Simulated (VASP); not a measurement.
# In16CuO24 (a cell with a defect) in VASP: single point with LDA

Aim: the single point of In16CuO24 (a cell with a defect) with LDA.

Program: VASP 6.6.1. These are calculated values, not measurements. Logs are shortened: lines on timing, memory, paths and dates and some standing lists are left out, and cuts for length are marked.

## 1. The cell of the first run

The cell holds a defect, 41 atoms: a = 8.910 Å, b = 8.910 Å, c = 8.910 Å, α = 109.47°, β = 109.47°, γ = 109.47°.

## 2. Single point, LDA

File INCAR:

```
SYSTEM = In16CuO24
ALGO = Normal
EDIFF = 1E-6
ENCUT = 520
GGA_COMPAT = .FALSE.
ISIF = 2
ISMEAR = -1
LASPH = .TRUE.
LCHARG = .FALSE.
LREAL = Auto
LWAVE = .FALSE.
NBANDS = 208
NELECT = 362.0
NELM = 120
PREC = Accurate
SIGMA = 0.01
```

File KPOINTS:

```
Automatic mesh
0
Gamma
  1 1 1
  0.25 0.25 0.25
```

File POSCAR:

```
In16CuO24
1.0
   -5.1442825100      5.1442825100      5.1442825100
    5.1442825100     -5.1442825100      5.1442825100
    5.1442825100      5.1442825100     -5.1442825100
In O Cu
16 24 1
Direct
    0.2765973100      0.5257172700      0.7520517400
    0.7204947800      0.4695080800      0.2520584100
    0.0040069100      0.5041614000      0.0018104000
    0.0053271500      0.0032793200      0.5024480200
    0.7541803800      0.2874289400      0.5352998600
    0.2409076900      0.7163689600      0.4580393800
    0.8010296100      0.0500536500      0.7521848600
    0.2199421300      0.9689667700      0.2521149600
    0.5375295300      0.7539801100      0.2836255800
    0.7614368000      0.7843926800      0.0460102900
    0.5027816400      0.0107328500      0.0162518900
    0.4974394300      0.4879007900      0.4879009900
    0.2552901600      0.2198792800      0.9688829700
    0.4716608600      0.2500067900      0.7193867700
    0.9737474200      0.2552649400      0.2208646800
    0.0337309500      0.7533472000      0.7849723500
    0.5459331600      0.7787131800      0.5409041100
    0.7741864200      0.5455597400      0.5371077900
    0.5117067000      0.2379177500      0.9669950100
    0.7774351000      0.7314804000      0.2702556200
    0.2340993900      0.4617525100      0.4663461100
    0.2727603700      0.0110884600      0.0467242700
    0.4605257900      0.4672661900      0.2276353100
    0.9614065000      0.7311761100      0.9957024600
    0.7425807200      0.2336611200      0.2762353200
    0.9641194500      0.5082736700      0.2337425500
    0.2386778600      0.9669153300      0.5086160000
    0.0523565900      0.2797566900      0.0117859000
    0.0379476400      0.4965518000      0.7664103300
    0.7421749400      1.0058649400      0.9636410000
    0.2759036200      0.7385099400      0.2293589300
    0.9991632700      0.9610967200      0.7305012100
    0.7337323200      0.2696618900      0.7738437700
    0.2672324800      0.7762358200      0.7294039000
    0.2334752600      0.2728905500      0.7379881700
    0.4985371500      0.7692408200      0.0381759200
    0.0127170200      0.0480185100      0.2754796700
    0.7709384200      0.0416163800      0.4925216400
    0.5495359900      0.5392168600      0.7746036000
    0.4675566400      0.2272906200      0.4576301800
    0.5262226200      0.7768763900      0.7519302600
```

Potentials or basis: VASP PAW LDA potentials, release 64 (In_d, O, Cu).

On the command line:

```console
$ cat potpaw_LDA.64/In_d/POTCAR potpaw_LDA.64/O/POTCAR potpaw_LDA.64/Cu/POTCAR > POTCAR
$ mpirun -np 1 vasp_std > vasp.out
```

OUTCAR:

```text
SYSTEM = In16CuO24
   EDIFF = 1E-6
   ENCUT = 520
   ISIF = 2
   ISMEAR = -1
   LASPH = .TRUE.
   LREAL = Auto
   NELECT = 362.0
   NELM = 120
   PREC = Accurate

 ion  position               nearest neighbor table
   1  0.277  0.526  0.752-  29 2.11  35 2.11  21 2.28  36 2.28  39 2.33  34 2.33  41 2.58  16 3.44
                            14 3.44  12 3.54  11 3.54   6 3.55  10 3.55   3 3.80   4 3.80   5 3.82
   2  0.720  0.470  0.252-  26 2.15  20 2.15  18 2.23  19 2.23  23 2.25  25 2.25  11 3.34  12 3.34
                            13 3.41   5 3.41   9 3.43  15 3.43   6 3.81  10 3.82   4 3.89   3 3.89
   3  0.004  0.504  0.002-  24 2.19  29 2.20  33 2.20  26 2.20  28 2.20  31 2.21   7 3.32   6 3.32
                             8 3.39  16 3.40   5 3.40  15 3.41   1 3.80  10 3.82  14 3.88   9 3.89
   4  0.005  0.003  0.502-  27 2.19  32 2.20  35 2.20  20 2.20  38 2.20  37 2.20   7 3.32  10 3.33
                             8 3.39  14 3.40  13 3.40   9 3.41   1 3.80   6 3.82  16 3.88  15 3.89
   5  0.754  0.287  0.535-  25 2.15  38 2.16  29 2.22  40 2.22  18 2.24  33 2.24   7 3.34  12 3.34
                             3 3.40   2 3.41  16 3.41  14 3.42  11 3.78   1 3.82   4 3.90   9 3.90
   6  0.241  0.716  0.458-  27 2.13  26 2.17  34 2.21  31 2.22  21 2.28  17 2.37  41 2.71   3 3.32
                             8 3.36  15 3.37   9 3.47  12 3.54   1 3.55   2 3.81   4 3.82  14 3.89
   7  0.801  0.050  0.752-  33 2.20  32 2.20  38 2.21  28 2.21  30 2.24  17 2.24  41 2.82   4 3.32
                             3 3.32   5 3.34  13 3.34   9 3.45  15 3.45  14 3.89  16 3.89
   8  0.220  0.969  0.252-  22 2.15  40 2.15  37 2.23  31 2.23  24 2.24  27 2.24   6 3.36  10 3.36
                             3 3.39   4 3.39  16 3.42  14 3.42  11 3.79  12 3.79  15 3.90   9 3.90
   9  0.538  0.754  0.284-  36 2.16  31 2.16  17 2.20  23 2.24  38 2.25  20 2.25  10 3.37   4 3.41
                             2 3.43  12 3.44   7 3.45   6 3.47  11 3.82   1 3.88   3 3.89   8 3.90
  10  0.761  0.784  0.046-  24 2.13  20 2.17  39 2.21  37 2.23  36 2.28  30 2.36  41 2.72   4 3.33
                             8 3.36   9 3.37  15 3.46  11 3.54   1 3.55   3 3.82   2 3.82  16 3.89
  11  0.503  0.011  0.016-  22 2.16  25 2.16  19 2.19  36 2.21  34 2.29  30 2.34  41 2.70  13 3.34
                             2 3.34  16 3.42  15 3.44  10 3.54   1 3.54   5 3.78   8 3.79   9 3.82
  12  0.497  0.488  0.488-  40 2.16  23 2.16  18 2.20  21 2.21  39 2.29  17 2.33  41 2.71   2 3.34
                             5 3.34  14 3.42   9 3.44   6 3.54   1 3.54  13 3.78   8 3.79  15 3.82
  13  0.255  0.220  0.969-  23 2.15  28 2.16  35 2.22  22 2.22  19 2.24  32 2.24  11 3.34   7 3.34
                             4 3.40   2 3.41  14 3.41  16 3.42  12 3.78   1 3.82   3 3.90  15 3.90
  14  0.472  0.250  0.719-  33 2.15  19 2.16  27 2.23  35 2.25  39 2.26  40 2.26   4 3.40  13 3.41
                             5 3.42  12 3.42   8 3.42   1 3.44   3 3.88   7 3.89   6 3.89   2 3.90
  15  0.974  0.255  0.221-  21 2.15  37 2.16  30 2.20  25 2.24  28 2.25  26 2.25   6 3.37   3 3.41
                             2 3.43  11 3.44   7 3.45  10 3.46  12 3.82   1 3.88   4 3.89   8 3.90
  16  0.034  0.753  0.785-  32 2.15  18 2.16  24 2.22  29 2.25  34 2.26  22 2.26   3 3.40   5 3.41
[... 11 lines left out ...]
  27  0.239  0.967  0.509-   6 2.13   4 2.19  14 2.23   8 2.24
  28  0.052  0.280  0.012-  13 2.16   3 2.20   7 2.21  15 2.25
  29  0.038  0.497  0.766-   1 2.11   3 2.20   5 2.22  16 2.25
  30  0.742  0.006  0.964-  41 1.95  15 2.20   7 2.24  11 2.34  10 2.36
  31  0.276  0.739  0.229-   9 2.16   3 2.21   6 2.22   8 2.23
  32  0.999  0.961  0.731-  16 2.15   7 2.20   4 2.20  13 2.24
  33  0.734  0.270  0.774-  14 2.15   7 2.20   3 2.20   5 2.24
  34  0.267  0.776  0.729-   6 2.21  41 2.25  16 2.26  11 2.29   1 2.33
  35  0.233  0.273  0.738-   1 2.11   4 2.20  13 2.22  14 2.25
  36  0.499  0.769  0.038-   9 2.16  11 2.21  10 2.28   1 2.28
  37  0.013  0.048  0.275-  15 2.16   4 2.20  10 2.23   8 2.23
  38  0.771  0.042  0.493-   5 2.16   4 2.20   7 2.21   9 2.25
  39  0.550  0.539  0.775-  10 2.21  14 2.26  41 2.26  12 2.29   1 2.33
  40  0.468  0.227  0.458-   8 2.15  12 2.16   5 2.22  14 2.26
  41  0.526  0.777  0.752-  17 1.95  30 1.95  34 2.25  39 2.26   1 2.58  11 2.70   6 2.71  12 2.71
                            10 2.72   7 2.82

  LATTYP: Found a body centered cubic cell.
 ALAT       =    10.2885650200

  Lattice vectors:

 A1 = (  -5.1442825100,   5.1442825100,   5.1442825100)
 A2 = (   5.1442825100,  -5.1442825100,   5.1442825100)
 A3 = (   5.1442825100,   5.1442825100,  -5.1442825100)

Analysis of symmetry for initial positions (statically):
=====================================================================
 Subroutine PRICEL returns:
 Original cell was already a primitive cell.

 Routine SETGRP: Setting up the symmetry group for a
 body centered cubic supercell.

 Subroutine GETGRP returns: Found  1 space group operations
 (whereof  1 operations were pure point group operations)
 out of a pool of 48 trial point group operations.

The static configuration has the point symmetry C_1 .

Analysis of symmetry for dynamics (positions and initial velocities):
=====================================================================
 Subroutine PRICEL returns:
 Original cell was already a primitive cell.
[... 128 lines left out ...]
     0.097195284  0.097195284  0.000000000     0.000000000  0.000000000  1.000000000

  Length of vectors
     0.137454889  0.137454889  0.137454889

  Shift w.r.t. Gamma in fractional coordinates (k-lattice)
     0.250000000  0.250000000  0.250000000

 Subroutine IBZKPT returns following result:
 ===========================================

 Found      1 irreducible k-points:

 Following reciprocal coordinates:
            Coordinates               Weight
  0.250000  0.250000  0.250000      2.000000
   k-points           NKPTS =      1   k-points in BZ     NKDIM =      1   number of bands    NBANDS=    208
   number of dos      NEDOS =    301   number of ions     NIONS =     41
   total plane-waves  NPLWV = 343000
   dimension x,y,z NGX =    70 NGY =   70 NGZ =   70
   dimension x,y,z NGXF=   140 NGYF=  140 NGZF=  140
   ions per type =              16  24   1
   NGX,Y,Z   is equivalent  to a cutoff of  13.06, 13.06, 13.06 a.u.
   NGXF,Y,Z  is equivalent  to a cutoff of  26.12, 26.12, 26.12 a.u.
 SYSTEM =  In16CuO24
   PREC   = accura    normal or accurate (medium, high low for compatibility)
   ISTART =      0    job   : 0-new  1-cont  2-samecut
   ICHARG =      2    charge: 1-file 2-atom 10-const
   ISPIN  =      1    spin polarized calculation?
   LNONCOLLINEAR =      F non collinear calculations
   LSORBIT =      F    spin-orbit coupling
   LASPH  =      T    aspherical Exc in radial PAW
   ENCUT  =  520.0 eV  38.22 Ry    6.18 a.u.  16.57 16.57 16.57*2*pi/ulx,y,z
   NELM   =    120;   NELMIN=  2; NELMDL= -5     # of ELM steps
   EDIFF  = 0.1E-05   stopping-criterion for ELM
   LREAL  =      T    real-space projection
   EDIFFG = 0.1E-04   stopping-criterion for IOM
   NSW    =      0    number of steps for IOM
   IBRION =     -1    ionic relax: 0-MD 1-quasi-New 2-CG
   NFREE  =      0    steps in history (QN), initial steepest desc. (CG)
   ISIF   =      2    stress and relaxation
   ISYM   =      2    0-nonsym 1-usesym 2-fastsym
   POTIM  = 0.5000    time-step for ionic-motion
   TEBEG  =    0.0;   TEEND  =   0.0 temperature during run
   PSTRESS=    0.0 pullay stress
   NELECT =     362.0000    total number of electrons
   NUPDOWN=      -1.0000    fix difference up-down
   EMIN   =  10.00;   EMAX   =-10.00  energy-range for DOS
   EFERMI =   0.00;   METHOD = LEGACY
   ISMEAR =    -1;   SIGMA  =   0.01  broadening in eV -4-tet -1-fermi 0-gaus
   EFERMI_NEDOS =   21; number of points for ismear=-14 and -15
   IALGO  =     38    algorithm
   IMIX   =      4    mixing-type and parameters
     AMIX     =   0.40;   BMIX     =  1.00
     AMIX_MAG =   1.60;   BMIX_MAG =  1.00
  volume/ion in A,a.u.               =      13.28        89.63
  Fermi-wavevector in a.u.,A,eV,Ry     =   1.428783  2.700008 27.775209  2.041420
  Thomas-Fermi vector in A             =   2.548807
   LORBIT       =      0    0 simple, 1 ext, 2 COOP (PROOUT), +10 PAW based schemes
   GGA     = CA    functional components
   LHFCALC =     F    Hartree Fock is set to
   AEXX    =    0.0000 exact exchange contribution
   IVDW    =     0    specifies the selected vdW correction
   LEPSILON=     F    determine dielectric tensor
   LRPA    =     F    only Hartree local field effects (RPA)
 non-spin polarized calculation
  energy-cutoff  :      520.00
  volume of cell :      544.55
 maximum number of plane-waves:     14672
 NGX is ok and might be reduce to    70
   NGX = 33   NGY = 33   NGZ = 33

 number of electron     362.0000024 magnetization

 Free energy of the ion-electron system (eV)
  ---------------------------------------------------
  ext. energy  EPLUGINS =         0.00000000
  ---------------------------------------------------
  free energy    TOTEN  =      -264.36851288 eV

  energy without entropy =     -264.36851288  energy(sigma->0) =     -264.36851288

 E-fermi :   6.3282     XC(G=0): -11.4235

 val. band max:        6.0618681613   @ k =   0.2500   0.2500   0.2500
 cond. band min:       8.0012156603   @ k =   0.2500   0.2500   0.2500
 fundamental gap:      1.9393474990
 Fermi energy:         6.3282199827

 k-point     1 :       0.2500    0.2500    0.2500
  band No.  band energies     occupation
      1     -12.2390      2.00000
      2     -12.1822      2.00000
      3     -12.1588      2.00000
      4     -12.1545      2.00000
      5     -11.8198      2.00000
      6     -11.7944      2.00000
[... 185 lines left out ...]
    192      10.4239      0.00000
    193      10.4803      0.00000
 [bands above 193 left out]

------------------------ aborting loop because EDIFF is reached ----------------------------------------

  FORCE on cell =-STRESS in cart. coord.  units (eV):
  Direction    XX          YY          ZZ          XY          YZ          ZX
  --------------------------------------------------------------------------------------
  -------------------------------------------------------------------------------------
  Total      -36.3455914    -36.2678477    -35.3891778      1.2679393      0.0144714     -0.0288719
  in kB     -106.9369760   -106.7082364   -104.1229901      3.7305652      0.0425780     -0.0849476
  external PRESSURE =    -105.9227342 kB  Pullay stress =       0.0000000 kB

 VOLUME and BASIS-vectors are now :
 -----------------------------------------------------------------------------
  energy-cutoff  :      520.00
  volume of cell :      544.55
      direct lattice vectors                 reciprocal lattice vectors
    -5.144282510  5.144282510  5.144282510     0.000000000  0.097195284  0.097195284
     5.144282510 -5.144282510  5.144282510     0.097195284  0.000000000  0.097195284
     5.144282510  5.144282510 -5.144282510     0.097195284  0.097195284  0.000000000

 POSITION                                       TOTAL-FORCE (eV/Angst)
 -----------------------------------------------------------------------------------
      5.15031      2.58722      0.25857         0.006193      0.027210      0.144521
      0.00551      2.58781      4.82505         0.005148      0.003439     -0.027352
      2.58225     -2.56362      2.60485        -0.017339      0.001501     -0.013189
      2.57420      2.59527     -2.54046         0.007618      0.009337      0.004958
      0.35263      5.15483      2.60460         0.031753      0.011947      0.005195
      4.80219     -0.08962      2.56822        -0.030111     -0.032870      0.004111
[... 33 lines left out ...]
      1.11818      3.59018      1.22031         0.123632      0.052540      0.002337
      5.15758      2.57871      2.83537         0.028422      0.002946      0.046532
 -----------------------------------------------------------------------------------
    total drift:                                0.015272      0.009181     -0.001901

  FREE ENERGIE OF THE ION-ELECTRON SYSTEM (eV)
  ---------------------------------------------------
  free  energy   TOTEN  =      -264.3685128796 eV

  energy  without entropy=     -264.3685128796  energy(sigma->0) =     -264.36851288
```

It took 11 min on 1 thread of Oxide Virtual Turin-like, shared host; peak memory 0.49 GiB.

What came out:

```
Free energy   : -264.3685 eV
Largest force : 0.241 eV/Å
```

Forces on the atoms (eV/Å):
```
In   0.006  0.027  0.145
In   0.005  0.003 -0.027
In  -0.017  0.002 -0.013
In   0.008  0.009  0.005
In   0.032  0.012  0.005
In  -0.030 -0.033  0.004
In  -0.010  0.013  0.041
In   0.015  0.019 -0.041
In  -0.003  0.055  0.013
In   0.030  0.007 -0.013
In  -0.007 -0.005  0.009
In  -0.001  0.051  0.010
In  -0.030 -0.022  0.009
In   0.000 -0.067  0.003
In  -0.011 -0.068 -0.012
In   0.013  0.035 -0.006
O    0.092  0.088 -0.122
O   -0.087  0.001 -0.122
O    0.092 -0.009 -0.123
O    0.090 -0.104 -0.001
O    0.072 -0.014  0.130
O   -0.125 -0.059  0.000
O    0.002  0.138  0.047
O    0.033  0.109  0.073
O    0.010 -0.131  0.053
O   -0.091  0.108 -0.002
O   -0.030 -0.106  0.067
O   -0.025 -0.118 -0.075
O    0.097 -0.074  0.018
O   -0.115 -0.105 -0.155
O    0.088  0.019 -0.121
O    0.090  0.014  0.110
O   -0.087 -0.020  0.116
O   -0.119  0.209 -0.006
O   -0.104  0.072 -0.001
O   -0.079 -0.006  0.131
O   -0.098 -0.033 -0.119
O    0.028  0.124 -0.082
O    0.112 -0.196  0.005
O    0.124  0.053  0.002
Cu   0.028  0.003  0.047
```

Caveat: the k points lie up to 0.86 Å⁻¹ apart, too coarse for converged energies, forces and pressures; the cell carries a net charge on a neutralising background, which shifts energy and pressure; the cell is charged against a uniform background, so pressure and absolute levels hang on convention; spin-orbit coupling is left out, which moves the levels of the heavy elements.
